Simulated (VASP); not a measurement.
# W16F (a cell with a defect) in VASP: single point with LDA

Aim: the single point of W16F (a cell with a defect) with LDA.

Everything below comes from runs of VASP 6.6.1. Logs are shortened: lines on timing, memory, paths and dates and some standing lists are left out, and cuts for length are marked.

## 1. The cell of the first run

The cell holds a defect, 17 atoms: a = 6.320 Å, b = 6.320 Å, c = 6.320 Å, α = 90.00°, β = 90.00°, γ = 90.00°.

## 2. Single point, LDA

Input file INCAR:

```
SYSTEM = W16F
PREC = Accurate
ENCUT = 520
EDIFF = 1E-6
ISMEAR = 0
SIGMA = 0.05
LREAL = Auto
LASPH = .TRUE.
NELM = 100
ALGO = Normal
ISIF = 2
LWAVE = .FALSE.
LCHARG = .TRUE.
GGA = CA
LELF = .TRUE.
LVHAR = .TRUE.
NBANDS = 130
```

Input file KPOINTS:

```
Automatic mesh
0
G
  3 3 3
  0 0 0
```

Input file POSCAR:

```
W16F
1.0
    6.3200000000      0.0000000000      0.0000000000
    0.0000000000      6.3200000000      0.0000000000
    0.0000000000      0.0000000000      6.3200000000
W F
16 1
Direct
   -0.0307283228     -0.0204435127      0.0052984177
    0.5309651899     -0.0205352848      0.0053281646
   -0.0002968354      0.5008003165      0.0008512658
   -0.0006436709     -0.0022876582      0.5012090190
    0.2500292722      0.2581962025      0.2652268987
    0.5003587025      0.5008262658      0.0008533228
    0.5007007911     -0.0022990506      0.5012068038
    0.7500322785      0.2499818038      0.2519712025
   -0.0050574367      0.5037609177      0.4965343354
    0.2500329114      0.7462941456      0.2512620253
    0.2500281646      0.2783860759      0.7102351266
    0.5051159810      0.5037655063      0.4965325949
    0.7500414557      0.7437681962      0.2562542722
    0.7500245253      0.2521001582      0.7483996835
    0.2500335443      0.7437789557      0.7490174051
    0.7500295886      0.7461591772      0.7468966772
    0.2500039557      0.1132629747     -0.0236033228
```

Potentials or basis: VASP PAW LDA potentials, release 64 (W_sv, F).

Started as:

```bash
cat potpaw_LDA.64/W_sv/POTCAR potpaw_LDA.64/F/POTCAR > POTCAR
mpirun -np 1 vasp_std > vasp.out
```

OUTCAR:

```text
SYSTEM = W16F
   PREC = Accurate
   ENCUT = 520
   EDIFF = 1E-6
   ISMEAR = 0
   LREAL = Auto
   LASPH = .TRUE.
   NELM = 100
   ISIF = 2
   GGA = CA

 ion  position               nearest neighbor table
   1  0.969  0.980  0.005-  17 1.97  13 2.58  16 2.60   8 2.70  14 2.74   2 2.77  10 2.78  15 2.83
                             5 2.99   3 3.03   4 3.14  11 3.19   4 3.19   3 3.30
   2  0.531  0.979  0.005-  17 1.98  13 2.58  16 2.60   8 2.70  14 2.74   1 2.77  10 2.78  15 2.83
                             5 2.99   6 3.03   7 3.14  11 3.19   7 3.19   6 3.30
   3  1.000  0.501  0.001-  15 2.72  10 2.72  13 2.73  16 2.73  14 2.74   8 2.74   5 2.77  11 2.80
                             1 3.03   9 3.13   6 3.16   6 3.16   9 3.19   1 3.30
   4  0.999  0.998  0.501-  11 2.72  16 2.72   5 2.73  13 2.73   8 2.74  14 2.74  10 2.74  15 2.75
                             9 3.12   1 3.14   7 3.15   7 3.17   1 3.19   9 3.20
   5  0.250  0.258  0.265-  17 2.04   9 2.67  12 2.67   4 2.73   7 2.73   3 2.77   6 2.77  11 2.82
                             1 2.99   2 2.99  10 3.09   8 3.16   8 3.16  10 3.24
   6  0.500  0.501  0.001-  15 2.72  10 2.72  13 2.73  16 2.73  14 2.74   8 2.74   5 2.77  11 2.80
                             2 3.03  12 3.13   3 3.16   3 3.16  12 3.19   2 3.30
   7  0.501  0.998  0.501-  11 2.72  16 2.72   5 2.73  13 2.73   8 2.74  14 2.74  10 2.74  15 2.75
                            12 3.12   2 3.14   4 3.15   4 3.17   2 3.19  12 3.20
   8  0.750  0.250  0.252-   2 2.70   1 2.70   9 2.71  12 2.71   4 2.74   7 2.74   3 2.74   6 2.74
                            13 3.12  14 3.14   5 3.16   5 3.16  14 3.18  13 3.20
   9  0.995  0.504  0.497-  11 2.54  13 2.65   5 2.67  16 2.69  10 2.71   8 2.71  15 2.73  14 2.73
                            12 3.10   4 3.12   3 3.13   3 3.19   4 3.20  12 3.22
  10  0.250  0.746  0.251-  12 2.71   9 2.71   6 2.72   3 2.72   7 2.74   4 2.74   1 2.78   2 2.78
                             5 3.09  15 3.15  13 3.16  13 3.16  15 3.17   5 3.24
  11  0.250  0.278  0.710-  17 1.98   9 2.54  12 2.54   4 2.72   7 2.72   3 2.80   6 2.80   5 2.82
                            15 2.95  14 3.17  14 3.17   1 3.19   2 3.19  15 3.39
  12  0.505  0.504  0.497-  11 2.54  13 2.65   5 2.67  16 2.69  10 2.71   8 2.71  15 2.73  14 2.73
                             9 3.10   7 3.12   6 3.13   6 3.19   7 3.20   9 3.22
  13  0.750  0.744  0.256-   2 2.58   1 2.58   9 2.65  12 2.65   6 2.73   3 2.73   4 2.73   7 2.73
                            16 3.10   8 3.12  10 3.16  10 3.16   8 3.20  16 3.22
  14  0.750  0.252  0.748-  12 2.73   9 2.73   3 2.74   6 2.74   4 2.74   7 2.74   2 2.74   1 2.74
                            16 3.12   8 3.14  11 3.17  11 3.17   8 3.18  16 3.20
  15  0.250  0.744  0.749-   6 2.72   3 2.72  12 2.73   9 2.73   7 2.75   4 2.75   1 2.83   2 2.83
                            11 2.95  10 3.15  16 3.16  16 3.16  10 3.17  11 3.39
  16  0.750  0.746  0.747-   2 2.60   1 2.60  12 2.69   9 2.69   7 2.72   4 2.72   6 2.73   3 2.73
                            13 3.10  14 3.12  15 3.16  15 3.16  14 3.20  13 3.22
  17  0.250  0.113  0.976-   1 1.97   2 1.98  11 1.98   5 2.04

  LATTYP: Found a simple cubic cell.
 ALAT       =     6.3200000000

  Lattice vectors:

 A1 = (   6.3200000000,   0.0000000000,   0.0000000000)
 A2 = (   0.0000000000,   6.3200000000,   0.0000000000)
 A3 = (   0.0000000000,   0.0000000000,   6.3200000000)

Analysis of symmetry for initial positions (statically):
=====================================================================
 Subroutine PRICEL returns:
 Original cell was already a primitive cell.

 Routine SETGRP: Setting up the symmetry group for a
 simple cubic supercell.

 Subroutine GETGRP returns: Found  1 space group operations
 (whereof  1 operations were pure point group operations)
 out of a pool of 48 trial point group operations.

The static configuration has the point symmetry C_1 .

Analysis of symmetry for dynamics (positions and initial velocities):
=====================================================================
 Subroutine PRICEL returns:
 Original cell was already a primitive cell.

 Routine SETGRP: Setting up the symmetry group for a
 simple cubic supercell.

 Subroutine GETGRP returns: Found  1 space group operations
 (whereof  1 operations were pure point group operations)
 out of a pool of 48 trial point group operations.

The dynamic configuration has the point symmetry C_1 .

 Subroutine INISYM returns: Found  1 space group operations
 (whereof  1 operations are pure point group operations),
 and found     1 'primitive' translations

----------------------------------------------------------------------------------------

                                     Primitive cell

  volume of cell :     252.4360

  direct lattice vectors                    reciprocal lattice vectors
     6.320000000  0.000000000  0.000000000     0.158227848  0.000000000  0.000000000
     0.000000000  6.320000000  0.000000000     0.000000000  0.158227848  0.000000000
     0.000000000  0.000000000  6.320000000     0.000000000  0.000000000  0.158227848

  length of vectors
     6.320000000  6.320000000  6.320000000     0.158227848  0.158227848  0.158227848

  position of ions in fractional coordinates (direct lattice)
     0.969271677  0.979556487  0.005298418
     0.530965190  0.979464715  0.005328165
     0.999703165  0.500800316  0.000851266
     0.999356329  0.997712342  0.501209019
     0.250029272  0.258196203  0.265226899
     0.500358703  0.500826266  0.000853323
[... 9 lines left out ...]
     0.750029589  0.746159177  0.746896677
     0.250003956  0.113262975  0.976396677

  ion indices of the primitive-cell ions
   primitive index   ion index
                 1           1
                 2           2
                 3           3
                 4           4
                 5           5
                 6           6
[... 9 lines left out ...]
                16          16
                17          17

----------------------------------------------------------------------------------------

 KPOINTS: Automatic mesh

Automatic generation of k-mesh.
 Grid dimensions read from file:
 generate k-points for:    3    3    3

 Generating k-lattice:

  Cartesian coordinates                     Fractional coordinates (reciprocal lattice)
     0.052742616  0.000000000  0.000000000     0.333333333  0.000000000  0.000000000
     0.000000000  0.052742616  0.000000000     0.000000000  0.333333333  0.000000000
     0.000000000  0.000000000  0.052742616     0.000000000  0.000000000  0.333333333

  Length of vectors
     0.052742616  0.052742616  0.052742616

  Shift w.r.t. Gamma in fractional coordinates (k-lattice)
     0.000000000  0.000000000  0.000000000

 Subroutine IBZKPT returns following result:
 ===========================================

 Found     14 irreducible k-points:

 Following reciprocal coordinates:
            Coordinates               Weight
  0.000000  0.000000  0.000000      1.000000
  0.333333  0.000000  0.000000      2.000000
  0.000000  0.333333  0.000000      2.000000
  0.000000  0.000000  0.333333      2.000000
  0.333333  0.333333  0.000000      2.000000
  0.000000  0.333333  0.333333      2.000000
  0.333333  0.000000  0.333333      2.000000
 -0.333333  0.333333  0.000000      2.000000
 -0.333333  0.000000  0.333333      2.000000
  0.000000 -0.333333  0.333333      2.000000
  0.333333  0.333333  0.333333      2.000000
 -0.333333  0.333333  0.333333      2.000000
 -0.333333 -0.333333  0.333333      2.000000
  0.333333 -0.333333  0.333333      2.000000
   k-points           NKPTS =     14   k-points in BZ     NKDIM =     14   number of bands    NBANDS=    130
   number of dos      NEDOS =    301   number of ions     NIONS =     17
   total plane-waves  NPLWV = 110592
   dimension x,y,z NGX =    48 NGY =   48 NGZ =   48
   dimension x,y,z NGXF=    96 NGYF=   96 NGZF=   96
   ions per type =              16   1
   NGX,Y,Z   is equivalent  to a cutoff of  12.63, 12.63, 12.63 a.u.
   NGXF,Y,Z  is equivalent  to a cutoff of  25.25, 25.25, 25.25 a.u.
 SYSTEM =  W16F
   PREC   = accura    normal or accurate (medium, high low for compatibility)
   ISTART =      0    job   : 0-new  1-cont  2-samecut
   ICHARG =      2    charge: 1-file 2-atom 10-const
   ISPIN  =      1    spin polarized calculation?
   LNONCOLLINEAR =      F non collinear calculations
   LSORBIT =      F    spin-orbit coupling
   LASPH  =      T    aspherical Exc in radial PAW
   ENCUT  =  520.0 eV  38.22 Ry    6.18 a.u.  11.75 11.75 11.75*2*pi/ulx,y,z
   NELM   =    100;   NELMIN=  2; NELMDL= -5     # of ELM steps
   EDIFF  = 0.1E-05   stopping-criterion for ELM
   LREAL  =      T    real-space projection
   EDIFFG = 0.1E-04   stopping-criterion for IOM
   NSW    =      0    number of steps for IOM
[... 5 lines left out ...]
   TEBEG  =    0.0;   TEEND  =   0.0 temperature during run
   PSTRESS=    0.0 pullay stress
   NELECT =     231.0000    total number of electrons
   NUPDOWN=      -1.0000    fix difference up-down
   EMIN   =  10.00;   EMAX   =-10.00  energy-range for DOS
   EFERMI =   0.00;   METHOD = LEGACY
   ISMEAR =     0;   SIGMA  =   0.05  broadening in eV -4-tet -1-fermi 0-gaus
   EFERMI_NEDOS =   21; number of points for ismear=-14 and -15
   IALGO  =     38    algorithm
   IMIX   =      4    mixing-type and parameters
     AMIX     =   0.40;   BMIX     =  1.00
     AMIX_MAG =   1.60;   BMIX_MAG =  1.00
  volume/ion in A,a.u.               =      14.85       100.21
  Fermi-wavevector in a.u.,A,eV,Ry     =   1.589382  3.003497 34.370175  2.526137
  Thomas-Fermi vector in A             =   2.688240
   LORBIT       =      0    0 simple, 1 ext, 2 COOP (PROOUT), +10 PAW based schemes
   GGA     = CA    functional components
   LHFCALC =     F    Hartree Fock is set to
   AEXX    =    0.0000 exact exchange contribution
   IVDW    =     0    specifies the selected vdW correction
   LEPSILON=     F    determine dielectric tensor
   LRPA    =     F    only Hartree local field effects (RPA)
 non-spin polarized calculation
 Gauss-broadening in eV      SIGMA  =   0.05
  energy-cutoff  :      520.00
  volume of cell :      252.44
 maximum number of plane-waves:      6859
   NGX = 23   NGY = 23   NGZ = 23

 number of electron     230.9999993 magnetization

 Free energy of the ion-electron system (eV)
  ---------------------------------------------------
  ext. energy  EPLUGINS =         0.00000000
  ---------------------------------------------------
  free energy    TOTEN  =      -225.36960168 eV

  energy without entropy =     -225.36157470  energy(sigma->0) =     -225.36558819

 E-fermi :  11.7188     XC(G=0): -13.9702

 val. band max:       11.6729402598   @ k =   0.0000   0.3333   0.0000
 cond. band min:      11.7376623651   @ k =   0.0000  -0.3333   0.3333
 fundamental gap:      0.0647221054
 Fermi energy:        11.7187593526

 k-point     1 :       0.0000    0.0000    0.0000
  band No.  band energies     occupation
      1     -62.1110      2.00000
      2     -62.0635      2.00000
      3     -62.0143      2.00000
      4     -61.9899      2.00000
      5     -61.8927      2.00000
      6     -61.8546      2.00000
[... 119 lines left out ...]
    126      13.3796      0.00000
    127      13.5862      0.00000

 k-point     2 :       0.3333    0.0000    0.0000
  band No.  band energies     occupation
      1     -62.1074      2.00000
      2     -62.0640      2.00000
      3     -62.0167      2.00000
      4     -61.9878      2.00000
      5     -61.8982      2.00000
      6     -61.8543      2.00000
[... 1679 lines left out ...]
    126      13.4989      0.00000
    127      13.5955      0.00000
 [bands above 127 left out]

------------------------ aborting loop because EDIFF is reached ----------------------------------------

  FORCE on cell =-STRESS in cart. coord.  units (eV):
  Direction    XX          YY          ZZ          XY          YZ          ZX
  --------------------------------------------------------------------------------------
  -------------------------------------------------------------------------------------
  Total       13.1050919     14.2987591      9.4960699      0.0129949     -2.8186351     -0.0042260
  in kB       83.1762660     90.7523121     60.2702860      0.0824766    -17.8895000     -0.0268219
  external PRESSURE =      78.0662880 kB  Pullay stress =       0.0000000 kB

 VOLUME and BASIS-vectors are now :
 -----------------------------------------------------------------------------
  energy-cutoff  :      520.00
  volume of cell :      252.44
      direct lattice vectors                 reciprocal lattice vectors
     6.320000000  0.000000000  0.000000000     0.158227848  0.000000000  0.000000000
     0.000000000  6.320000000  0.000000000     0.000000000  0.158227848  0.000000000
     0.000000000  0.000000000  6.320000000     0.000000000  0.000000000  0.158227848

 POSITION                                       TOTAL-FORCE (eV/Angst)
 -----------------------------------------------------------------------------------
      6.12580      6.19080      0.03349        -0.095286     -0.160881     -0.145196
      3.35570      6.19022      0.03367         0.061237     -0.142061     -0.150024
      6.31812      3.16506      0.00538        -0.012259      0.004035     -0.042164
      6.31593      6.30554      3.16764        -0.018500     -0.038801     -0.051545
      1.58019      1.63180      1.67623        -0.000553      0.175734      0.251864
      3.16227      3.16522      0.00539         0.011968     -0.001152     -0.042708
[... 9 lines left out ...]
      4.74019      4.71573      4.72039         0.003755     -0.068051     -0.093015
      1.58003      0.71582      6.17083         0.026963      0.490297      0.542070
 -----------------------------------------------------------------------------------
    total drift:                               -0.000127      0.002103     -0.002764

  FREE ENERGIE OF THE ION-ELECTRON SYSTEM (eV)
  ---------------------------------------------------
  free  energy   TOTEN  =      -225.3696016763 eV

  energy  without entropy=     -225.3615746959  energy(sigma->0) =     -225.36558819
```

Run time: 21 min. Hardware: 1 thread of AMD EPYC 7R13 (Zen 3), shared host; peak memory 0.4 GiB.

Results:

```yaml
Free_energy: -225.3696 eV
Pressure: 7.8 GPa
Largest_force: 0.731 eV/Å
Band_gap_on_the_k_mesh: zero (an odd number of electrons rules out a gap without spin polarisation)
```

Forces in eV/Å, atoms in the order of the input:
```
W   -0.095 -0.161 -0.145
W    0.061 -0.142 -0.150
W   -0.012  0.004 -0.042
W   -0.018 -0.039 -0.052
W   -0.001  0.176  0.252
W    0.012 -0.001 -0.043
W    0.020 -0.037 -0.051
W    0.001 -0.017 -0.041
W    0.006 -0.023 -0.008
W   -0.001 -0.016 -0.052
W    0.000 -0.145 -0.067
W   -0.006 -0.024 -0.009
W    0.002 -0.022 -0.029
W    0.001 -0.030 -0.008
W   -0.001  0.055 -0.005
W    0.004 -0.068 -0.093
F    0.027  0.490  0.542
```

Caveat: spin-orbit coupling is left out, which moves the levels of the heavy elements.

The gap in the log of VASP goes by the Fermi energy; the results here count the filled bands.